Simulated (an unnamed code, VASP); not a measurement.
CdS: VASP beside the unnamed code

```
CELL_PARAMETERS angstrom
0.00000 2.94295 2.94295
2.94295 0.00000 2.94295
2.94295 2.94295 0.00000
ATOMIC_POSITIONS crystal
Cd 0.00000 0.00000 0.00000
S 0.75000 0.75000 0.75000
```

Alike in both runs: task single point; functional LDA; k mesh 6 × 6 × 6; occupations gaussian, width 0.1 eV; no spin polarisation.

```csv
,VASP,unnamed code
version,VASP 6.6.1,unnamed code
potentials or method,"VASP PAW LDA potentials, release 64 (Cd, S), cutoff 500 eV","scalar-relativistic, plane waves, PAW"
valence electrons in the cell,18,26
```

|  | VASP | unnamed code | unnamed code less VASP |
| --- | --- | --- | --- |
| gap on the k mesh at the Fermi level (eV) | 0.83 | 0.80 | -0.027 |
| least direct gap on the mesh (eV) | 0.83 | 0.80 | -0.027 |
| pressure (GPa) | -3.5 | -3.9 | -0.39 |

LDA's correlation is that of Perdew and Zunger in VASP and of Perdew and Wang (1992) in the unnamed code. VASP's potentials hold 18 valence electrons a cell and the unnamed code's 26, so a difference there can come from the potentials and not from the codes.

Cost of the runs:

|  | VASP | unnamed code |
| --- | --- | --- |
| wall time | not given | 3.2 s |
| run on | 1 core | 2 threads |
| processor | Intel Xeon 8259CL | Intel Xeon at 2.6 GHz (Ice Lake) |
| launch command | `mpirun -np 1 vasp_std > vasp.out` | `dft run input.yaml --threads 2 --pin off --max-ram 6144MiB --backend cpu --events-out ev --progress --plain --runs-dir out` |

Each time is that of a single run on a host shared with other jobs, which can slow it. A run may also have computed things that aren't shown. The unnamed code was a development build.
